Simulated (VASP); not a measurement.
Wanted: the native input for a VASP 6.6.1 run.

```
Task                   : single point
Functional             : LDA
Potentials or basis    : VASP PAW LDA potentials, release 64 (Al, P)
Cutoff                 : 400 eV
k mesh                 : 9 × 9 × 1
Occupations            : gaussian, width 0.02 eV
Spin                   : no spin polarisation
Dipole correction      : yes
Further INCAR settings : ALGO = Normal; EDIFF = 1e-06; NBANDS = 11; NELMDL = -8
```

The structure of AlP lies in POSCAR:

```
AlP
1.0
    3.7140000000      0.0000000000      0.0000000000
   -1.8570000000      3.2164183497      0.0000000000
    0.0000000000      0.0000000000     28.0000000000
Al P
1 1
Direct
    0.3333333333      0.6666666667      0.5178571429
    0.6666666667      0.3333333333      0.4821428571
```

One way to write it, as run:

INCAR

```
SYSTEM = AlP
PREC = Accurate
ENCUT = 400
EDIFF = 1E-6
ISMEAR = 0
SIGMA = 0.02
LREAL = .False.
LASPH = .True.
NELM = 120
ALGO = Normal
ISIF = 2
LWAVE = .False.
LCHARG = .False.
LDIPOL = .True.
IDIPOL = 3
DIPOL = 0.5 0.5 0.500
NBANDS = 11
GGA_COMPAT = .False.
NELMDL = -8
```

KPOINTS

```
Automatic mesh
0
Gamma
  9 9 1
  0 0 0
```

Potentials or basis: VASP PAW LDA potentials, release 64 (Al, P).

The run is started by

```console
$ cat potpaw_LDA.64/Al/POTCAR potpaw_LDA.64/P/POTCAR > POTCAR
$ mpirun -np 1 vasp_std > vasp.out
```

Results of the run:

* Largest force: 2.296 eV/Å
* Band gap on the k mesh: 0.53 eV

Caveat: semilocal functionals underestimate gaps, and a narrow one can read as zero.

Wall time 78 s on 1 thread of Intel Xeon 8259CL, on a shared host, peak memory 0.25 GiB.
